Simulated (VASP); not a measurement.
**La3AlN4: single point with r2SCAN**

Crystal: La3AlN4.

```
Al La N
1.0
     5.76686    0.00000    0.07933
     0.00000    3.75027    0.00000
     0.08551    0.00000    6.87524
Al La N
1 3 4
Direct
  0.00325 0.00000 0.64613
  0.01069 0.50000 0.15948
  0.52921 0.50000 0.83197
  0.50884 0.00000 0.37070
  0.68063 0.00000 0.67757
  0.59302 0.50000 0.17688
  0.10275 0.50000 0.77118
  0.07161 0.00000 0.36611
```

```json
{"Program": "VASP 6.6.1", "Task": "single point", "Functional": "r2SCAN", "Potentials or basis": "VASP PAW PBE potentials, release 64 (Al, La, N)", "Cutoff": "520 eV", "k mesh": "4 × 6 × 4", "Occupations": "fermi-dirac, width 0.02 eV", "Spin": "no spin polarisation", "Dipole correction": "no", "Further INCAR settings": "ALGO = Normal; EDIFF = 1e-06; NBANDS = 38"}
```

```
Pressure               : -0.3 GPa
Largest force          : 0.024 eV/Å
Band gap on the k mesh : 1.06 eV (least direct gap 1.51 eV)
```

Forces on the atoms (eV/Å):
```
Al   0.007  0.000 -0.003
La  -0.009  0.000  0.018
La   0.010  0.000  0.003
La   0.004  0.000 -0.007
N   -0.023  0.000  0.004
N   -0.002  0.000 -0.010
N    0.004  0.000  0.001
N    0.010  0.000 -0.007
```

Levels at points of the mesh, in eV from the valence-band top:
| k point | band 26 | band 27 | band 28 | band 29 | band 30 | band 31 |
| --- | --- | --- | --- | --- | --- | --- |
| (0.00, 0.00, 0.00) | -1.36 | -1.02 | -0.61 | 1.06 | 1.97 | 2.34 |
| (0.50, 0.00, 0.00) | -1.27 | -1.01 | -0.79 | 1.73 | 2.37 | 2.70 |
| (0.00, 0.50, 0.00) | -1.29 | -1.14 | -0.26 | 1.80 | 2.45 | 2.64 |
| (0.50, 0.50, 0.00) | -1.28 | -1.02 | -0.78 | 2.15 | 2.88 | 2.97 |
| (0.00, 0.00, 0.50) | -1.19 | -1.10 | -0.64 | 1.70 | 1.96 | 2.18 |
| (0.50, 0.00, 0.50) | -1.41 | -1.18 | -0.99 | 2.10 | 2.65 | 2.77 |
| (0.00, 0.50, 0.50) | -0.94 | -0.58 | 0.00 | 1.51 | 2.38 | 2.81 |
| (0.50, 0.50, 0.50) | -0.94 | -0.69 | -0.27 | 2.22 | 2.92 | 2.96 |

Run time: 32 min on 1 thread of Intel Xeon 8259CL, with other jobs on the host, peak memory 0.43 GiB.

Caveat: the PAW data sets were made with another functional, which shifts forces and pressure a little; spin-orbit coupling is left out, which moves the levels of the heavy elements. A k mesh can miss the band edges.
